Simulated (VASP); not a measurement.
## AlCo: single point with PBE

AlCo, a slab with vacuum:

```xyz
4
Lattice="2.8528 0.0000 0.0000 0.0000 4.0345 0.0000 0.0000 0.0000 18.0172" Properties=species:S:1:pos:R:3 pbc="T T T"
Co    2.1396    0.0000    8.0000
Co    2.1396    2.0172   10.0172
Al    0.7132    2.0172    8.0000
Al    0.7132    0.0000   10.0172
```

```json
{"Program": "VASP 6.6.1", "Task": "single point", "Functional": "PBE", "Potentials or basis": "VASP PAW PBE potentials, release 64 (Co, Al)", "Cutoff": "520 eV", "k mesh": "13 × 9 × 1", "Occupations": "fermi-dirac, width 0.1 eV", "Spin": "no spin polarisation", "Dipole correction": "yes", "Further INCAR settings": "ALGO = Normal; EDIFF = 1e-07; NBANDS = 20"}
```

The largest force is 0.278 eV/Å. The band gap on the k mesh is zero (bands 12 and 13 overlap by 0.34 eV).

Forces in eV/Å, atoms in the order of the input:
```
Co   0.000  0.000  0.278
Co   0.000  0.000 -0.278
Al   0.000  0.000 -0.177
Al   0.000  0.000  0.177
```

Levels at points of the mesh, in eV from the Fermi level:
```tsv
k point	band 9	band 10	band 11	band 12	band 13	band 14	band 15	band 16
(0.00, 0.00, 0.00)	-0.59	-0.45	-0.39	-0.39	-0.21	0.16	3.48	3.73
```

Run time: 6 min on 1 thread of Intel Xeon 8259CL, with other jobs on the host, peak memory 0.38 GiB.

Caveat: the run has no spin polarisation. Spin polarisation is off, so any magnetic state and its effect on volume and gap are missing.
